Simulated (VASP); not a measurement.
# W (Fm-3m) in VASP: a series of runs

Aim: see how the results for W move with the level of theory and the settings. Levels: PBEsol, PBEsol+U. Tasks: single point.

All numbers are computed with VASP 6.6.1; they aren't measurements. Logs are shortened: lines on timing, memory, paths and dates and some standing lists are left out, and cuts for length are marked.

## Step 1: The cell of the first run

Symmetry: Fm-3m, No. 225, cubic system. Conventional cell: a = 3.998 Å, b = 3.998 Å, c = 3.998 Å, α = 90.00°, β = 90.00°, γ = 90.00°. W (site symmetry m-3m) has 12 W at 2.83 Å within 3.7 Å.

This isn't the form of W at room conditions, which is bcc.

## Step 2: Single point, PBEsol

Input file INCAR:

```
PREC = Accurate
ENCUT = 520
EDIFF = 1E-6
ISMEAR = 0
SIGMA = 0.15
LREAL = False
LASPH = True
NELM = 80
ALGO = Fast
ISIF = 2
LWAVE = False
LCHARG = False
GGA = PS
NBANDS = 66
```

Input file KPOINTS:

```
regular mesh
0
Gamma
  14 14 14
```

Input file POSCAR:

```
W
1.0
    0.0000000000      3.9979915338      3.9979915338
    3.9979915338      0.0000000000      3.9979915338
    3.9979915338      3.9979915338      0.0000000000
W
8
Direct
    0.0000000000      0.0000000000      0.0000000000
    0.0000000000      0.0000000000      0.5000000000
    0.0000000000      0.5000000000      0.0000000000
    0.0000000000      0.5000000000      0.5000000000
    0.5000000000      0.0000000000      0.0000000000
    0.5000000000      0.0000000000      0.5000000000
    0.5000000000      0.5000000000      0.0000000000
    0.5000000000      0.5000000000      0.5000000000
```

Potentials or basis: VASP PAW PBE potentials, release 64 (W_sv).

Started as:

```console
$ cat potpaw_PBE.64/W_sv/POTCAR > POTCAR
$ mpirun -np 1 vasp_std > vasp.out
```

OUTCAR:

```text
PREC = Accurate
   ENCUT = 520
   EDIFF = 1E-6
   ISMEAR = 0
   LREAL = False
   LASPH = True
   NELM = 80
   ISIF = 2
   GGA = PS

 ion  position               nearest neighbor table
   1  0.000  0.000  0.000-   2 2.83   3 2.83   5 2.83   2 2.83   4 2.83   6 2.83   3 2.83   4 2.83
                             7 2.83   5 2.83   6 2.83   7 2.83
   2  0.000  0.000  0.500-   1 2.83   4 2.83   6 2.83   1 2.83   3 2.83   5 2.83   3 2.83   4 2.83
                             8 2.83   5 2.83   6 2.83   8 2.83
   3  0.000  0.500  0.000-   1 2.83   4 2.83   7 2.83   2 2.83   4 2.83   8 2.83   1 2.83   2 2.83
                             5 2.83   5 2.83   7 2.83   8 2.83
   4  0.000  0.500  0.500-   2 2.83   3 2.83   8 2.83   1 2.83   3 2.83   7 2.83   1 2.83   2 2.83
                             6 2.83   6 2.83   7 2.83   8 2.83
   5  0.500  0.000  0.000-   1 2.83   6 2.83   7 2.83   2 2.83   6 2.83   8 2.83   3 2.83   7 2.83
                             8 2.83   1 2.83   2 2.83   3 2.83
   6  0.500  0.000  0.500-   2 2.83   5 2.83   8 2.83   1 2.83   5 2.83   7 2.83   4 2.83   7 2.83
                             8 2.83   1 2.83   2 2.83   4 2.83
   7  0.500  0.500  0.000-   3 2.83   5 2.83   8 2.83   4 2.83   6 2.83   8 2.83   1 2.83   5 2.83
                             6 2.83   1 2.83   3 2.83   4 2.83
   8  0.500  0.500  0.500-   4 2.83   6 2.83   7 2.83   3 2.83   5 2.83   7 2.83   2 2.83   5 2.83
                             6 2.83   2 2.83   3 2.83   4 2.83

  LATTYP: Found a face centered cubic cell.
 ALAT       =     7.9959830676

  Lattice vectors:

 A1 = (   0.0000000000,   3.9979915338,   3.9979915338)
 A2 = (   3.9979915338,   0.0000000000,   3.9979915338)
 A3 = (   3.9979915338,   3.9979915338,   0.0000000000)

Analysis of symmetry for initial positions (statically):
=====================================================================
 Subroutine PRICEL returns following result:

  LATTYP: Found a face centered cubic cell.
 ALAT       =     3.9979915338

  Lattice vectors:

 A1 = (   0.0000000000,   1.9989957669,   1.9989957669)
 A2 = (   1.9989957669,   0.0000000000,   1.9989957669)
 A3 = (   1.9989957669,   1.9989957669,   0.0000000000)

   8 primitive cells build up your supercell.

 Routine SETGRP: Setting up the symmetry group for a
 face centered cubic supercell.

 Subroutine GETGRP returns: Found 48 space group operations
 (whereof 48 operations were pure point group operations)
 out of a pool of 48 trial point group operations.

The static configuration has the point symmetry O_h .

Analysis of symmetry for dynamics (positions and initial velocities):
=====================================================================
 Subroutine PRICEL returns following result:

  LATTYP: Found a face centered cubic cell.
 ALAT       =     3.9979915338

  Lattice vectors:

 A1 = (   0.0000000000,   1.9989957669,   1.9989957669)
 A2 = (   1.9989957669,   0.0000000000,   1.9989957669)
 A3 = (   1.9989957669,   1.9989957669,   0.0000000000)

   8 primitive cells build up your supercell.

 Routine SETGRP: Setting up the symmetry group for a
 face centered cubic supercell.

 Subroutine GETGRP returns: Found 48 space group operations
 (whereof 48 operations were pure point group operations)
 out of a pool of 48 trial point group operations.

The dynamic configuration has the point symmetry O_h .

 Subroutine INISYM returns: Found 48 space group operations
 (whereof 48 operations are pure point group operations),
 and found     8 'primitive' translations

----------------------------------------------------------------------------------------

                                     Primitive cell

  volume of cell :      15.9759

  direct lattice vectors                    reciprocal lattice vectors
     0.000000000  1.998995767  1.998995767    -0.250125592  0.250125592  0.250125592
     1.998995767  0.000000000  1.998995767     0.250125592 -0.250125592  0.250125592
     1.998995767  1.998995767  0.000000000     0.250125592  0.250125592 -0.250125592

  length of vectors
     2.827006925  2.827006925  2.827006925     0.433230234  0.433230234  0.433230234

  position of ions in fractional coordinates (direct lattice)
     0.000000000  0.000000000  0.000000000

  ion indices of the primitive-cell ions
   primitive index   ion index
                 1           1

----------------------------------------------------------------------------------------

 KPOINTS: regular mesh

Automatic generation of k-mesh.
 Grid dimensions read from file:
 generate k-points for:   14   14   14

 Generating k-lattice:

  Cartesian coordinates                     Fractional coordinates (reciprocal lattice)
    -0.008933057  0.008933057  0.008933057     0.071428571  0.000000000  0.000000000
     0.008933057 -0.008933057  0.008933057     0.000000000  0.071428571  0.000000000
     0.008933057  0.008933057 -0.008933057     0.000000000  0.000000000  0.071428571

  Length of vectors
     0.015472508  0.015472508  0.015472508

  Shift w.r.t. Gamma in fractional coordinates (k-lattice)
     0.000000000  0.000000000  0.000000000

 Subroutine IBZKPT returns following result:
 ===========================================

 Found    104 irreducible k-points:

 Following reciprocal coordinates:
            Coordinates               Weight
  0.000000  0.000000  0.000000      1.000000
  0.071429  0.000000  0.000000      8.000000
  0.142857  0.000000  0.000000      8.000000
  0.214286  0.000000  0.000000      8.000000
  0.285714  0.000000  0.000000      8.000000
  0.357143  0.000000  0.000000      8.000000
[... 16 lines left out ...]
  0.214286  0.142857  0.000000     24.000000
  0.285714  0.142857  0.000000     24.000000
 [... further k-points ...]
   k-points           NKPTS =    104   k-points in BZ     NKDIM =    104   number of bands    NBANDS=     66
   number of dos      NEDOS =    301   number of ions     NIONS =      8
   total plane-waves  NPLWV =  74088
   dimension x,y,z NGX =    42 NGY =   42 NGZ =   42
   dimension x,y,z NGXF=    84 NGYF=   84 NGZF=   84
   ions per type =               8
   NGX,Y,Z   is equivalent  to a cutoff of  12.35, 12.35, 12.35 a.u.
   NGXF,Y,Z  is equivalent  to a cutoff of  24.70, 24.70, 24.70 a.u.
 SYSTEM =  unknown system
   PREC   = accura    normal or accurate (medium, high low for compatibility)
   ISTART =      0    job   : 0-new  1-cont  2-samecut
   ICHARG =      2    charge: 1-file 2-atom 10-const
   ISPIN  =      1    spin polarized calculation?
   LNONCOLLINEAR =      F non collinear calculations
   LSORBIT =      F    spin-orbit coupling
   LASPH  =      T    aspherical Exc in radial PAW
   ENCUT  =  520.0 eV  38.22 Ry    6.18 a.u.  10.51 10.51 10.51*2*pi/ulx,y,z
   NELM   =     80;   NELMIN=  2; NELMDL= -5     # of ELM steps
   EDIFF  = 0.1E-05   stopping-criterion for ELM
   LREAL  =      F    real-space projection
   EDIFFG = 0.1E-04   stopping-criterion for IOM
   NSW    =      0    number of steps for IOM
   IBRION =     -1    ionic relax: 0-MD 1-quasi-New 2-CG
   NFREE  =      0    steps in history (QN), initial steepest desc. (CG)
   ISIF   =      2    stress and relaxation
   ISYM   =      2    0-nonsym 1-usesym 2-fastsym
   POTIM  = 0.5000    time-step for ionic-motion
   TEBEG  =    0.0;   TEEND  =   0.0 temperature during run
   PSTRESS=    0.0 pullay stress
   NELECT =     112.0000    total number of electrons
   NUPDOWN=      -1.0000    fix difference up-down
   EMIN   =  10.00;   EMAX   =-10.00  energy-range for DOS
   EFERMI =   0.00;   METHOD = LEGACY
   ISMEAR =     0;   SIGMA  =   0.15  broadening in eV -4-tet -1-fermi 0-gaus
   EFERMI_NEDOS =   21; number of points for ismear=-14 and -15
   IALGO  =     68    algorithm
   IMIX   =      4    mixing-type and parameters
     AMIX     =   0.40;   BMIX     =  1.00
     AMIX_MAG =   1.60;   BMIX_MAG =  1.00
  volume/ion in A,a.u.               =      15.98       107.81
  Fermi-wavevector in a.u.,A,eV,Ry     =   1.566615  2.960473 33.392545  2.454283
  Thomas-Fermi vector in A             =   2.668917
   LORBIT       =      0    0 simple, 1 ext, 2 COOP (PROOUT), +10 PAW based schemes
   GGA     = PS    functional components
   LHFCALC =     F    Hartree Fock is set to
   AEXX    =    0.0000 exact exchange contribution
   IVDW    =     0    specifies the selected vdW correction
   LEPSILON=     F    determine dielectric tensor
   LRPA    =     F    only Hartree local field effects (RPA)
 non-spin polarized calculation
 RMM-DIIS sequential band-by-band and
 Gauss-broadening in eV      SIGMA  =   0.15
  energy-cutoff  :      520.00
  volume of cell :      127.81
 maximum number of plane-waves:      3479
   NGX = 21   NGY = 21   NGZ = 21

 number of electron     111.9999998 magnetization

 Free energy of the ion-electron system (eV)
  ---------------------------------------------------
  ext. energy  EPLUGINS =         0.00000000
  ---------------------------------------------------
  free energy    TOTEN  =      -106.53032398 eV

  energy without entropy =     -106.41644992  energy(sigma->0) =     -106.47338695

 E-fermi :  10.6817     XC(G=0): -13.7071

 val. band max:       10.6807287442   @ k =  -0.2143   0.2143   0.0000
 cond. band min:      10.6865308933   @ k =   0.5000   0.2143   0.0714
 fundamental gap:      0.0058021491
 Fermi energy:        10.6816823021

 k-point     1 :       0.0000    0.0000    0.0000
  band No.  band energies     occupation
      1     -62.8918      2.00000
      2     -62.7713      2.00000
      3     -62.7713      2.00000
      4     -62.7713      2.00000
      5     -62.7713      2.00000
      6     -62.7317      2.00000
[... 58 lines left out ...]
     65      15.9191      0.00000
     66      15.9253      0.00000

 k-point     2 :       0.0714    0.0000    0.0000
  band No.  band energies     occupation
      1     -62.8903      2.00000
      2     -62.7728      2.00000
      3     -62.7708      2.00000
      4     -62.7708      2.00000
      5     -62.7708      2.00000
      6     -62.7322      2.00000
[... 1507 lines left out ...]
     65      14.9515      0.00000
     66      15.3390      0.00000

 k-point    24 :       0.2857    0.1429    0.0000
  band No.  band energies     occupation
      1     -62.8709      2.00000
      2     -62.7846      2.00000
      3     -62.7694      2.00000
      4     -62.7694      2.00000
      5     -62.7623      2.00000
      6     -62.7488      2.00000
[... 58 lines left out ...]
     65      14.3472      0.00000
     66      14.5184      0.00000

 [... further k-points ...]

------------------------ aborting loop because EDIFF is reached ----------------------------------------

  FORCE on cell =-STRESS in cart. coord.  units (eV):
  Direction    XX          YY          ZZ          XY          YZ          ZX
  --------------------------------------------------------------------------------------
  -------------------------------------------------------------------------------------
  Total        0.7828336      0.7828336      0.7828336     -0.0000000      0.0000000     -0.0000000
  in kB        9.8135111      9.8135111      9.8135111     -0.0000000      0.0000000     -0.0000000
  external PRESSURE =       9.8135111 kB  Pullay stress =       0.0000000 kB

 VOLUME and BASIS-vectors are now :
 -----------------------------------------------------------------------------
  energy-cutoff  :      520.00
  volume of cell :      127.81
      direct lattice vectors                 reciprocal lattice vectors
     0.000000000  3.997991534  3.997991534    -0.125062796  0.125062796  0.125062796
     3.997991534  0.000000000  3.997991534     0.125062796 -0.125062796  0.125062796
     3.997991534  3.997991534  0.000000000     0.125062796  0.125062796 -0.125062796

 POSITION                                       TOTAL-FORCE (eV/Angst)
 -----------------------------------------------------------------------------------
      0.00000      0.00000      0.00000         0.000000     -0.000000      0.000000
      1.99900      1.99900      0.00000         0.000000      0.000000     -0.000000
      1.99900      0.00000      1.99900         0.000000      0.000000      0.000000
      3.99799      1.99900      1.99900        -0.000000     -0.000000     -0.000000
      0.00000      1.99900      1.99900        -0.000000      0.000000      0.000000
      1.99900      3.99799      1.99900         0.000000      0.000000      0.000000
      1.99900      1.99900      3.99799        -0.000000     -0.000000     -0.000000
      3.99799      3.99799      3.99799        -0.000000     -0.000000     -0.000000
 -----------------------------------------------------------------------------------
    total drift:                               -0.000000     -0.000000      0.000000

  FREE ENERGIE OF THE ION-ELECTRON SYSTEM (eV)
  ---------------------------------------------------
  free  energy   TOTEN  =      -106.5303239802 eV

  energy  without entropy=     -106.4164499189  energy(sigma->0) =     -106.47338695
```

Wall time 16 min (1 thread of Intel Xeon 8259CL, shared host); peak memory 0.66 GiB.

What came out:

```
Free energy            : -106.5303 eV
Pressure               : 1.0 GPa
Band gap on the k mesh : zero (bands 56 and 57 overlap by 0.91 eV)
```

Levels at points of the mesh, in eV from the Fermi level:
| k point | band 52 | band 53 | band 54 | band 55 | band 56 | band 57 | band 58 | band 59 | band 60 | band 61 |
| --- | --- | --- | --- | --- | --- | --- | --- | --- | --- | --- |
| (0.00, 0.00, 0.00) | -0.59 | -0.59 | -0.59 | 0.74 | 0.74 | 0.74 | 0.74 | 2.65 | 2.65 | 3.23 |
| (0.50, 0.00, 0.00) | -0.94 | -0.94 | -0.94 | -0.14 | -0.14 | -0.14 | -0.14 | 1.46 | 1.46 | 1.46 |
| (0.50, 0.50, 0.00) | -1.93 | -1.93 | -1.93 | -0.13 | -0.13 | 0.87 | 0.87 | 0.87 | 0.87 | 1.30 |

Caveat: the PAW data sets were made with another functional, which shifts forces and pressure a little; spin-orbit coupling is left out, which moves the levels of the heavy elements.

## Step 3: Single point, PBEsol

Input file INCAR:

```
SYSTEM = W
  PREC = Accurate
  ENCUT = 520
  EDIFF = 1E-6
  ISMEAR = 0
  SIGMA = 0.1
  LREAL = .FALSE.
  LASPH = .TRUE.
  NELM = 60
  ALGO = Fast
  ISIF = 2
  LWAVE = .FALSE.
  LCHARG = .FALSE.
  GGA = PS
  NBANDS = 13
  ISYM = 0
```

Input file KPOINTS:

```
Automatic mesh
0
G
  12 12 17
  0 0 0
```

Input file POSCAR:

```
W
1.0
    2.8270069233      0.0000000000      0.0000000000
    0.0000000000      2.8270069233      0.0000000000
    1.4135034616      1.4135034616      1.9989957659
W
1
Direct
    0.0000000000      0.0000000000      0.0000000000
```

Potentials or basis: VASP PAW PBE potentials, release 64 (W_sv).

Started as:

```console
$ cat potpaw_PBE.64/W_sv/POTCAR > POTCAR
$ mpirun -np 1 vasp_std > vasp.out
```

Wall time 82 s (1 thread of Intel Xeon 6975P-C (Granite Rapids), shared host); peak memory 0.34 GiB.

Results (log left out):

| Quantity | Value |
| --- | --- |
| Free energy | -13.3112 eV |
| Pressure | 0.5 GPa |
| Band gap on the k mesh | zero (bands 7 and 8 overlap by 3.81 eV) |

Levels at points of the mesh, in eV from the Fermi level:
```
           k point  band 5  band 6  band 7  band 8  band 9  band 10
(0.00, 0.00, 0.00)   -9.15   -0.60   -0.59   -0.59    2.64     2.65
(0.50, 0.00, 0.00)   -5.76   -0.84   -0.84    0.73    5.24     5.24
(0.00, 0.50, 0.00)   -5.76   -0.84   -0.84    0.73    5.24     5.24
(0.50, 0.50, 0.00)   -5.69   -4.69    3.22    5.20    6.01     6.01
```

Caveat: the PAW data sets were made with another functional, which shifts forces and pressure a little; spin-orbit coupling is left out, which moves the levels of the heavy elements.

## Step 4: Single point, PBEsol+U

Input file INCAR:

```
SYSTEM = W
ALGO = Normal
EDIFF = 1E-6
ENCUT = 500
GGA = PS
GGA_COMPAT = .FALSE.
ISIF = 2
ISMEAR = 0
LASPH = .TRUE.
LCHARG = .FALSE.
LDAU = .TRUE.
LDAUJ = 0
LDAUL = 2
LDAUPRINT = 1
LDAUTYPE = 2
LDAUU = 5
LMAXMIX = 4
LREAL = .FALSE.
LWAVE = .FALSE.
NBANDS = 13
NELM = 200
PREC = Accurate
SIGMA = 0.15
```

Input file KPOINTS:

```
k-points
0
G
  26 26 26
  0 0 0
```

Input file POSCAR:

```
W
1.0
    0.0000000000      1.9989957667      1.9989957667
    1.9989957667      0.0000000000      1.9989957667
    1.9989957667      1.9989957667      0.0000000000
W
1
Direct
    0.0000000000      0.0000000000      0.0000000000
```

Started as:

```console
$ cat potpaw_PBE.64/W_sv/POTCAR > POTCAR
$ mpirun -np 1 vasp_std > vasp.out
```

Run time: 59 s. Hardware: 1 thread of Intel Xeon (Emerald Rapids), shared host; peak memory 0.22 GiB.

Results (log left out):

```
Free energy            : -7.8067 eV
Pressure               : 15.0 GPa
Band gap on the k mesh : zero (bands 7 and 8 overlap by 3.35 eV)
```

Levels at points of the mesh, in eV from the Fermi level:
```csv
k point,band 5,band 6,band 7,band 8,band 9,band 10
"(0.00, 0.00, 0.00)",-9.65,-0.65,-0.65,-0.65,3.13,3.13
"(0.50, 0.00, 0.00)",-6.00,-0.63,-0.63,0.22,5.41,5.41
"(0.50, 0.50, 0.00)",-5.54,-4.77,2.70,5.70,5.97,5.97
```

Eigenvalues of the final occupation matrices:
```tsv
site	spin	trace	eigenvalues
site 1 d	1	1.64	0.26 0.26 0.37 0.37 0.37
site 1 d	2	1.64	0.26 0.26 0.37 0.37 0.37
```

Caveat: the cell stands under pressure; the PAW data sets were made with another functional, which shifts forces and pressure a little; spin-orbit coupling is left out, which moves the levels of the heavy elements; U without spin polarisation on a metal has little footing; the U is typed as a test and isn't derived for this compound.

## Step 5: The runs side by side

```csv
level,U,cell,k mesh,cutoff (eV),smearing,gap on the mesh (eV),pressure (GPa)
PBEsol,-,"a = 5.654 Å, angles 60.0°, 8 atoms, atomic positions A",14 × 14 × 14,520,gaussian 0.15 eV,none,1.0
PBEsol,-,"a = 2.827 Å, angles 60.0, 60.0, 90.0°, 1 atom, atomic positions B",12 × 12 × 17,520,gaussian 0.1 eV,none,0.5
PBEsol+U,W d U = 5.0 eV,"a = 2.827 Å, angles 60.0°, 1 atom, atomic positions B",26 × 26 × 26,500,gaussian 0.15 eV,none,15.0
```

Alike in all rows: task single point; potentials or basis VASP PAW PBE potentials, release 64 (W_sv); no spin polarisation.

Caveats: the PAW data sets were made with another functional, which shifts forces and pressure a little; spin-orbit coupling is left out, which moves the levels of the heavy elements; the cell stands under pressure (at least some runs); U without spin polarisation on a metal has little footing (at least some runs); the U is typed as a test and isn't derived for this compound (at least some runs).

Absolute energies hang on the potentials; compare differences alone.
